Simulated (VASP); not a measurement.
# CuSi16 (a cell with a defect) in VASP: further runs, part 2 of 2

VASP 6.6.1.

### 3 Single point, PBE

INCAR reads:

```
PREC = Accurate ; ENCUT = 520
EDIFF = 1E-7 ; ISMEAR = 0
SIGMA = 0.02 ; LREAL = Auto
LASPH = T ; NELM = 60
ALGO = Normal ; ISIF = 2
LWAVE = F ; LCHARG = F
GGA = PE ; NBANDS = 52
NELECT = 74.0
```

KPOINTS reads:

```
Automatic mesh
0
Gamma
  2 2 2
```

POSCAR reads:

```
CuSi16
1.0
    0.0000000000      5.4300000000      5.4300000000
    5.4300000000      0.0000000000      5.4300000000
    5.4300000000      5.4300000000      0.0000000000
Si Cu
16 1
Direct
    0.0075941989      0.0074387661     -0.0275129834
    0.1250098527      0.1245625230      0.1123658379
   -0.0143241252     -0.0146793738      0.4897342541
    0.1160291897      0.1153080110      0.6011196133
    0.0016512891      0.4970452118      0.0033251381
    0.1328011050      0.6237195212      0.1175867403
    0.0025292818      0.4832068140      0.5075930018
    0.1266875691      0.6115120626      0.6290763352
    0.4973524862      0.0013714549      0.0033211786
    0.6240761510      0.1326853591      0.1173214549
    0.4837245856      0.0020188766      0.5073603131
    0.6119399632      0.1261395948      0.6290416206
    0.5039318600      0.5039395948      0.0109351750
    0.6292551565      0.6288400552      0.1318179558
    0.4991701657      0.4988005525      0.5057773481
    0.6201775322      0.6194197053      0.6367930018
    0.8488015654      0.8484829650      0.3392352670
```

Potentials or basis: VASP PAW PBE potentials, release 64 (Si, Cu).

Launch:

```bash
$ cat potpaw_PBE.64/Si/POTCAR potpaw_PBE.64/Cu/POTCAR > POTCAR
$ mpirun -np 1 vasp_std > vasp.out
```

OUTCAR:

```text
PREC = Accurate
   ENCUT = 520
   EDIFF = 1E-7
   ISMEAR = 0
   LREAL = Auto
   LASPH = T
   NELM = 60
   ISIF = 2
   GGA = PE
   NELECT = 74.0

 ion  position               nearest neighbor table
   1  0.008  0.007  0.972-   4 2.34   2 2.35  17 2.35  10 2.41   6 2.41
   2  0.125  0.125  0.112-   9 2.34   5 2.34   1 2.35   3 2.37
   3  0.986  0.985  0.490-   4 2.33  12 2.35   8 2.35   2 2.37  17 2.66
   4  0.116  0.115  0.601-  11 2.32   7 2.32   3 2.33   1 2.34
   5  0.002  0.497  0.003-   6 2.33  14 2.34   2 2.34   8 2.35
   6  0.133  0.624  0.118-  13 2.33   5 2.33   1 2.41   7 2.45  17 2.47
   7  0.003  0.483  0.508-   4 2.32   8 2.34  17 2.35  16 2.40   6 2.45
   8  0.127  0.612  0.629-  15 2.34   7 2.34   5 2.35   3 2.35
   9  0.497  0.001  0.003-  10 2.33  14 2.34   2 2.34  12 2.35
  10  0.624  0.133  0.117-  13 2.33   9 2.33   1 2.41  11 2.45  17 2.47
  11  0.484  0.002  0.507-   4 2.32  12 2.35  17 2.35  16 2.40  10 2.45
  12  0.612  0.126  0.629-  15 2.34  11 2.35   9 2.35   3 2.35
  13  0.504  0.504  0.011-  14 2.33   6 2.33  10 2.33  16 2.35
  14  0.629  0.629  0.132-  13 2.33   5 2.34   9 2.34  15 2.35
  15  0.499  0.499  0.506-  16 2.34   8 2.34  12 2.34  14 2.35
  16  0.620  0.619  0.637-  15 2.34  13 2.35   7 2.40  11 2.40  17 2.54
[... 210 lines left out ...]
      3      -3.5151      2.00000
      4      -3.4868      2.00000
      5      -3.4657      2.00000
      6      -2.0097      2.00000
[... 405 lines left out ...]
     48      10.4718      0.00000
     49      10.4890      0.00000
 [bands above 49 left out]

------------------------ aborting loop because EDIFF is reached ----------------------------------------

  FORCE on cell =-STRESS in cart. coord.  units (eV):
  Direction    XX          YY          ZZ          XY          YZ          ZX
  --------------------------------------------------------------------------------------
  -------------------------------------------------------------------------------------
  Total       -1.3217842     -1.3567334     -1.9626879     -0.7759966      0.1282922      0.0495638
  in kB       -6.6136566     -6.7885278     -9.8204714     -3.8827631      0.6419208      0.2479964
  external PRESSURE =      -7.7408853 kB  Pullay stress =       0.0000000 kB

 VOLUME and BASIS-vectors are now :
 -----------------------------------------------------------------------------
  energy-cutoff  :      520.00
  volume of cell :      320.21
      direct lattice vectors                 reciprocal lattice vectors
     0.000000000  5.430000000  5.430000000    -0.092081031  0.092081031  0.092081031
     5.430000000  0.000000000  5.430000000     0.092081031 -0.092081031  0.092081031
     5.430000000  5.430000000  0.000000000     0.092081031  0.092081031 -0.092081031

 POSITION                                       TOTAL-FORCE (eV/Angst)
 -----------------------------------------------------------------------------------
      5.32100      5.32184      0.08163        -0.007992     -0.005127      0.006723
      1.28652      1.28895      1.35518         0.009478      0.000610     -0.007987
      8.00955      8.01148     10.70251         0.000262      0.002866      0.010343
      3.89020      3.89412      1.25616         0.006939     -0.003464     -0.005560
      2.71701      0.02702      2.70792        -0.007156      0.003749      0.004247
      4.02529      1.35961      4.10791        -0.002800      0.000950     -0.006529
[... 9 lines left out ...]
      6.82123      6.82535      6.73101         0.002601     -0.004612     -0.008919
      6.44931      6.45104      9.21626         0.005590      0.010246      0.008383
 -----------------------------------------------------------------------------------
    total drift:                                0.002900      0.006319      0.005145

  FREE ENERGIE OF THE ION-ELECTRON SYSTEM (eV)
  ---------------------------------------------------
  free  energy   TOTEN  =       -94.2227204652 eV

  energy  without entropy=      -94.2227204646  energy(sigma->0) =      -94.22272046
```

OSZICAR:

```text
N       E                     dE             d eps       ncg     rms          rms(c)
[... 13 lines left out ...]
DAV:  14    -0.942234291494E+02    0.33603E-02   -0.98134E-03  1336   0.218E+00    0.220E-01
DAV:  15    -0.942227928617E+02    0.63629E-03   -0.24443E-03  1280   0.102E+00    0.920E-02
DAV:  16    -0.942227625916E+02    0.30270E-04   -0.52522E-04  1336   0.161E-01    0.491E-02
DAV:  17    -0.942227277272E+02    0.34864E-04   -0.59547E-05  1376   0.199E-01    0.252E-02
DAV:  18    -0.942227210349E+02    0.66923E-05   -0.35178E-05  1328   0.107E-01    0.108E-02
DAV:  19    -0.942227204441E+02    0.59073E-06   -0.10661E-05  1336   0.525E-02    0.282E-03
DAV:  20    -0.942227205442E+02   -0.10003E-06   -0.15628E-06  1224   0.328E-02    0.286E-03
DAV:  21    -0.942227204652E+02    0.78928E-07   -0.61798E-07  1160   0.885E-03
   1 F= -.94222720E+02 E0= -.94222720E+02  d E =-.677746E-09
```

stdout:

```text
POSCAR found type information on POSCAR SiCu
 POSCAR found :  2 types and      17 ions
 scaLAPACK will be used
 LDA part: xc-table for (Slater+PW92), standard interpolation
 POSCAR, INCAR and KPOINTS ok, starting setup
 FFT: planning ... GRIDC
 FFT: planning ... GRID_SOFT
 FFT: planning ... GRID
 WAVECAR not read
 entering main loop
 the old and the new charge density differ
 old charge density:    75.00000 new   74.00000
    0.224E+01
```

Wall time 12 min (1 thread of Intel Xeon 8259CL, shared host); peak memory 0.5 GiB.

Results:

```
Free energy   : -94.2227 eV
Largest force : 0.015 eV/Å
```

Forces on the atoms (eV/Å):
```
Si  -0.008 -0.005  0.007
Si   0.009  0.001 -0.008
Si   0.000  0.003  0.010
Si   0.007 -0.003 -0.006
Si  -0.007  0.004  0.004
Si  -0.003  0.001 -0.007
Si  -0.013  0.007 -0.002
Si   0.006 -0.004  0.002
Si  -0.006 -0.003  0.005
Si   0.007 -0.002 -0.005
Si   0.005 -0.004  0.002
Si   0.000 -0.002  0.000
Si  -0.008 -0.002  0.002
Si   0.004 -0.003 -0.003
Si  -0.002  0.008 -0.002
Si   0.003 -0.005 -0.009
Cu   0.006  0.010  0.008
```

Caveat: the k points lie up to 0.50 Å⁻¹ apart; the cell carries a net charge on a neutralising background, which shifts energy and pressure; the cell is charged against a uniform background, so pressure and absolute levels hang on convention.
